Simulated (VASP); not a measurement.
A run of VASP 6.6.1 is set up as follows.

The input INCAR:

```
PREC = Accurate
ENCUT = 520
EDIFF = 1E-6
ISMEAR = 0
SIGMA = 0.2
LREAL = False
LASPH = True
NELM = 60
ALGO = Normal
ISIF = 2
LWAVE = False
LCHARG = True
GGA = PE
LELF = True
LVHAR = True
NBANDS = 66
```

The input KPOINTS:

```
regular mesh
0
Gamma
  6 6 1
```

File POSCAR:

```
Ga3Sb2As
1.0
    4.2753646265      0.0000000000      0.0000000000
   -2.1376823133      3.7025743770      0.0000000000
    0.0000000000      0.0000000000     21.1352142000
Ga Sb As
6 4 2
Direct
    0.3333333333      0.6666666667      0.3394110000
    0.3333333333      0.6666666667      0.6669320000
    0.3333333333      0.6666666667      0.9939140000
    0.6666666667      0.3333333333      0.1669320000
    0.6666666667      0.3333333333      0.4939140000
    0.6666666667      0.3333333333      0.8394110000
    0.3333333333      0.6666666667      0.1218400000
    0.3333333333      0.6666666667      0.7940080000
    0.6666666667      0.3333333333      0.2940080000
    0.6666666667      0.3333333333      0.6218400000
    0.3333333333      0.6666666667      0.4578950000
    0.6666666667      0.3333333333      0.9578950000
```

Potentials or basis: VASP PAW PBE potentials, release 64 (Ga_d, Sb, As).

Command:

```bash
$ cat potpaw_PBE.64/Ga_d/POTCAR potpaw_PBE.64/Sb/POTCAR potpaw_PBE.64/As/POTCAR > POTCAR
$ mpirun -np 1 vasp_std > vasp.out
```

Q: Predict the pressure.

A: 0.2 GPa.

Q: Estimate the largest force.

A: 0.066 eV/Å.

Q: What does it give for the band gap on the k mesh?

A: 0.21 eV.

Stress tensor (GPa, compression positive):
```
0.23 0.00 0.00
0.00 0.23 0.00
0.00 0.00 0.09
```

Caveat: semilocal functionals underestimate gaps, and a narrow one can read as zero; spin-orbit coupling is left out, which moves the levels of the heavy elements. A k mesh can miss the band edges.

Time and hardware: a run of the PBE single point behind this (12 atoms in its input) took 4.1 min of wall time on one MPI rank of Intel Xeon Platinum 8259CL (Skylake/Cascade Lake). The host was shared, so the time is rough.
